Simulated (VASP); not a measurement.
Write the native input for VASP 6.6.1 that does the following.

* Task: single point
* Functional: PBEsol
* Potentials or basis: VASP PAW PBE potentials, release 64 (Ti_sv, O)
* Cutoff: 520 eV
* k mesh: 8 × 8 × 14
* Occupations: gaussian, width 0.15 eV
* Spin: no spin polarisation
* Dipole correction: no
* Further INCAR settings: ALGO = Normal; EDIFF = 1e-06; NBANDS = 39

The structure of Ti3O4 lies in POSCAR:

```
Ti3O4
1.0
    2.9128162305     -4.0303540204      0.0000000000
    2.9128162305      4.0303540204      0.0000000000
    0.0000000000      0.0000000000      2.9690273776
Ti O
3 4
Direct
    0.0000000000      0.0000000000      0.5000000000
    0.5000000000      0.0000000000      0.0000000000
    0.0000000000      0.5000000000      0.0000000000
    0.7537004257      0.7537004257      0.0000000000
    0.2477112829      0.7522887171      0.5000000000
    0.2462995743      0.2462995743      0.0000000000
    0.7522887171      0.2477112829      0.5000000000
```

This cell differs from its parent crystal: atoms displaced along a vibrational mode.

These files were run (other wordings do the same):

INCAR

```
PREC = Accurate
ENCUT = 520
EDIFF = 1E-6
ISMEAR = 0
SIGMA = 0.15
LREAL = F
LASPH = T
NELM = 100
ALGO = Normal
ISIF = 2
LWAVE = F
LCHARG = F
GGA = PS
NBANDS = 39
```

KPOINTS

```
regular mesh
0
Gamma
  8 8 14
```

Potentials or basis: VASP PAW PBE potentials, release 64 (Ti_sv, O).

Run with:

```sh
$ cat potpaw_PBE.64/Ti_sv/POTCAR potpaw_PBE.64/O/POTCAR > POTCAR
$ mpirun -np 1 vasp_std > vasp.out
```

Results of the run:

```
Pressure               : 1.8 GPa
Largest force          : 1.099 eV/Å
Band gap on the k mesh : zero (bands 30 and 31 overlap by 1.31 eV)
```

Caveat: the cell differs from its parent crystal (atoms displaced along a vibrational mode); the stress differs along the axes, from -2 to 8 GPa; the PAW data sets were made with another functional, which shifts forces and pressure a little; semilocal functionals often make such compounds metallic where correlation or magnetic order opens a gap, which also shifts bond lengths.

It took 13 min on 1 thread of Intel Xeon 8259CL (shared host), peak memory 0.44 GiB.
